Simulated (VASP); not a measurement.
# GePt (P4/mmm) in VASP: a series of runs, part 2 of 2

VASP 6.6.1. Earlier steps stand in the parts before.

### Step 3. Single point, PBE

The input, INCAR:

```
SYSTEM = GePt
PREC = Accurate
ENCUT = 500
EDIFF = 1E-6
ISMEAR = 0
SIGMA = 0.1
LREAL = .FALSE.
LASPH = .TRUE.
NELM = 120
ALGO = Normal
ISIF = 2
LWAVE = .FALSE.
LCHARG = .FALSE.
GGA = PE
NBANDS = 19
GGA_COMPAT = .FALSE.
```

The input, KPOINTS:

```
Automatic mesh
0
G
  14 14 14
  0 0 0
```

The input, POSCAR:

```
GePt
1.0
    3.1880663899      0.0000000000      0.0000000000
    0.0000000000      3.1880663899      0.0000000000
    0.0000000000      0.0000000000      3.1894782548
Ge Pt
1 1
Direct
    0.0000000000      0.0000000000      0.0000000000
    0.5000000000      0.5000000000      0.5000000000
```

Potentials or basis: VASP PAW PBE potentials, release 64 (Ge_d, Pt).

Run with:

```console
> cat potpaw_PBE.64/Ge_d/POTCAR potpaw_PBE.64/Pt/POTCAR > POTCAR
> mpirun -np 1 vasp_std > vasp.out
```

Wall time 66 s (1 thread of Intel Xeon 6975P-C, shared host); peak memory 0.28 GiB.

It converged, with:

```yaml
Free_energy: -10.8573 eV
Pressure: 0.0 GPa
Band_gap_on_the_k_mesh: zero (band 12 reaches 11.99 eV, above the bottom of band 13 at 8.46 eV)
```

Levels at points of the mesh, in eV from the Fermi level:
```csv
k point,band 9,band 10,band 11,band 12,band 13,band 14,band 15,band 16
"(0.00, 0.00, 0.00)",-2.20,-2.20,-2.20,1.87,1.88,1.88,4.44,9.99
"(0.50, 0.00, 0.00)",-3.77,-3.77,-2.10,-0.92,6.67,6.68,7.56,7.93
"(0.50, 0.50, 0.00)",-3.91,-3.05,-3.05,-1.19,-0.01,1.10,5.02,11.13
"(0.00, 0.00, 0.50)",-3.77,-3.77,-2.10,-0.92,6.68,6.68,7.56,7.93
"(0.50, 0.00, 0.50)",-3.91,-3.05,-3.05,-1.19,-0.01,1.09,5.03,11.14
"(0.50, 0.50, 0.50)",-5.39,-1.13,-1.13,2.55,2.55,2.55,4.11,4.11
```

Caveat: spin-orbit coupling is left out, which moves the levels of the heavy elements.

### Step 4. Relaxation of cell and atoms, PBE

The input, INCAR:

```
ALGO = Normal
EDIFF = 1E-7
EDIFFG = -0.01
ENCUT = 500
GGA = PE
GGA_COMPAT = False
IBRION = 2
ISIF = 3
ISMEAR = 0
LASPH = True
LCHARG = False
LREAL = False
LWAVE = False
NELM = 120
NELMIN = 4
NSW = 80
PREC = Accurate
SIGMA = 0.1
```

The input, KPOINTS:

```
k-points
0
Gamma
  14 14 14
```

The input, POSCAR:

```
GePt
1.0
    3.2033367523      0.0000000000      0.0000000000
    0.0000000000      3.2033367523      0.0000000000
    0.0000000000      0.0000000000      3.1605743337
Ge Pt
1 1
Direct
    0.0000000000      0.0000000000      0.0000000000
    0.5000000000      0.5000000000      0.5000000000
```

Potentials or basis: VASP PAW PBE potentials, release 64 (Ge_d, Pt).

Run with:

```console
> cat potpaw_PBE.64/Ge_d/POTCAR potpaw_PBE.64/Pt/POTCAR > POTCAR
> mpirun -np 1 vasp_std > vasp.out
```

OUTCAR:

```text
EDIFF = 1E-7
   EDIFFG = -0.01
   ENCUT = 500
   GGA = PE
   IBRION = 2
   ISIF = 3
   ISMEAR = 0
   LASPH = True
   LREAL = False
   NELM = 120
   NELMIN = 4
   NSW = 80
   PREC = Accurate

 ion  position               nearest neighbor table
   1  0.000  0.000  0.000-   2 2.76   2 2.76   2 2.76   2 2.76   2 2.76   2 2.76   2 2.76   2 2.76

   2  0.500  0.500  0.500-   1 2.76   1 2.76   1 2.76   1 2.76   1 2.76   1 2.76   1 2.76   1 2.76

  LATTYP: Found a simple tetragonal cell.
 ALAT       =     3.2033367523
 C/A-ratio  =     0.9866506640

  Lattice vectors:

 A1 = (   3.2033367523,   0.0000000000,   0.0000000000)
 A2 = (   0.0000000000,   3.2033367523,   0.0000000000)
 A3 = (   0.0000000000,   0.0000000000,   3.1605743337)

Analysis of symmetry for initial positions (statically):
=====================================================================
 Subroutine PRICEL returns:
[... 330 lines left out ...]
 cond. band min:       9.4583754203   @ k =   0.4286   0.0714   0.4286
 fundamental gap:      0.0280128907
 Fermi energy:         9.4324720327

 k-point     1 :       0.0000    0.0000    0.0000
  band No.  band energies     occupation
      1     -15.4903      2.00000
      2     -15.4898      2.00000
      3     -15.4411      2.00000
      4     -15.4410      2.00000
      5     -15.4410      2.00000
      6      -3.2937      2.00000
[... 433 lines left out ...]
      3     -15.4529      2.00000
      4     -15.4456      2.00000
      5     -15.4387      2.00000
      6      -0.8518      2.00000
[... 8 lines left out ...]
     15      15.5333      0.00000
     16      18.3925      0.00000

 [... further k-points ...]

------------------------ aborting loop because EDIFF is reached ----------------------------------------

  FORCE on cell =-STRESS in cart. coord.  units (eV):
  Direction    XX          YY          ZZ          XY          YZ          ZX
  --------------------------------------------------------------------------------------
  -------------------------------------------------------------------------------------
  Total        0.0001957      0.0001957      0.0104849      0.0000000      0.0000000     -0.0000000
  in kB        0.0096686      0.0096686      0.5179703      0.0000000      0.0000000     -0.0000000
  external PRESSURE =       0.1791025 kB  Pullay stress =       0.0000000 kB
[... 17 lines left out ...]
  FREE ENERGIE OF THE ION-ELECTRON SYSTEM (eV)
  ---------------------------------------------------
  free  energy   TOTEN  =       -10.8572501101 eV

  energy  without entropy=      -10.8516894110  energy(sigma->0) =      -10.85446976

 reached required accuracy - stopping structural energy minimisation
```

Wall time 3.5 min (1 thread of Intel Xeon 6975P-C, shared host); peak memory 0.28 GiB.

What came out:

| Item | Value |
| --- | --- |
| Free energy | -10.8573 eV |
| Energy gained by relaxing | 0.2 meV/atom |
| Ionic steps | 5 |
| Pressure after relaxing | 0.0 GPa |
| Band gap on the k mesh | zero (band 12 reaches 11.98 eV, above the bottom of band 13 at 8.46 eV) |

Step by step:
```
step  energy change (eV)  largest force (eV/Å)  pressure (GPa)  volume (Å³)
   1              0.0000                0.0000           -0.03        32.43
   2             -0.0002                0.0000            0.03        32.42
   3             -0.0004                0.0000            0.25        32.38
   4             -0.0005                0.0000           -0.19        32.47
   5             -0.0005                0.0000            0.02        32.43
```

Final structure:
```
CELL_PARAMETERS angstrom
3.19045 0.00000 0.00000
0.00000 3.19045 0.00000
0.00000 0.00000 3.18615
ATOMIC_POSITIONS crystal
Ge 0.00000 0.00000 0.00000
Pt 0.50000 0.50000 0.50000
```

Caveat: spin-orbit coupling is left out, which moves the levels of the heavy elements.

### Step 5. The runs side by side

| task | cell | k mesh | gap on the mesh (eV) | pressure (GPa) |
| --- | --- | --- | --- | --- |
| single point | a = 3.203, b = 3.203, c = 3.161 Å, 2 atoms | 8 × 8 × 6 | none | -0.1 |
| single point | a = 3.188, b = 3.188, c = 3.189 Å, 2 atoms | 14 × 14 × 14 | none | 0.0 |
| relaxation of cell and atoms | relaxed from a = 3.203, b = 3.203, c = 3.161 Å, 2 atoms | 14 × 14 × 14 | none | 0.0 |

Alike in all rows: level PBE; potentials or basis VASP PAW PBE potentials, release 64 (Ge_d, Pt); no spin polarisation; cutoff (eV) 500; smearing gaussian 0.1 eV.

Caveats: spin-orbit coupling is left out, which moves the levels of the heavy elements.

Absolute energies hang on the potentials; compare differences alone.
